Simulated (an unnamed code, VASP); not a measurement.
# Si2As in VASP and in the unnamed code

```
Si As
1.0
     1.88212   -3.25993    0.00000
    -5.64636   -3.25993    0.00000
     0.00000    2.17329  -11.91976
Si As
8 4
Direct
  0.48263 0.82754 0.96526
  0.98263 0.32754 0.96526
  0.01737 0.67246 0.03474
  0.51737 0.17246 0.03474
  0.38398 0.79466 0.76797
  0.88398 0.29466 0.76797
  0.11602 0.70534 0.23203
  0.61602 0.20534 0.23203
  0.66114 0.55371 0.32228
  0.16114 0.05371 0.32228
  0.83886 0.94629 0.67772
  0.33886 0.44629 0.67772
```

Alike in both runs: task single point; functional PBE; k mesh 4 × 2 × 4; occupations gaussian, width 0.1 eV; no spin polarisation.

```csv
,VASP,unnamed code
version,VASP 6.6.1,unnamed code
potentials or method,"VASP PAW PBE potentials, release 64 (Si, As)","scalar-relativistic, plane waves, PAW"
plane-wave cutoff (eV),520,420
valence electrons in the cell,52,92
```

The unnamed code gave:

* gap on the k mesh at the Fermi level (eV): 1.01
* least direct gap on the mesh (eV): 1.12
* pressure (GPa): 0.1
* traceless stress, the component that is largest in VASP (GPa): -0.65
* rms of the force components (eV/Å): 0.017

Question: Estimate VASP's values.

Answer: gap on the k mesh at the Fermi level (eV): 1.00; least direct gap on the mesh (eV): 1.10; pressure (GPa): 0.2; traceless stress, the component that is largest in VASP (GPa): -0.65; rms of the force components (eV/Å): 0.021.

Atom by atom the forces differ by 0.018 eV/Å (rms over components). The functional is the same, so the differences come from potentials, cutoffs and numerics. VASP's potentials hold 52 valence electrons a cell and the unnamed code's 92, so a difference there can come from the potentials and not from the codes.

The k mesh is coarse, so the values compare programs but aren't converged.

Run times:

- unnamed code: 16 s of wall time on 1 thread of an Intel Xeon Platinum 8375C (Ice Lake), started by `dft run input.yaml --threads 1 --pin off --max-ram 2560MiB --backend cpu --events-out ev --progress --plain --runs-dir out`.

Each run was timed once on a host shared with other jobs, which can slow it. A time includes anything else that the run computed. The unnamed code was a development build. These times show the scale of the cost.
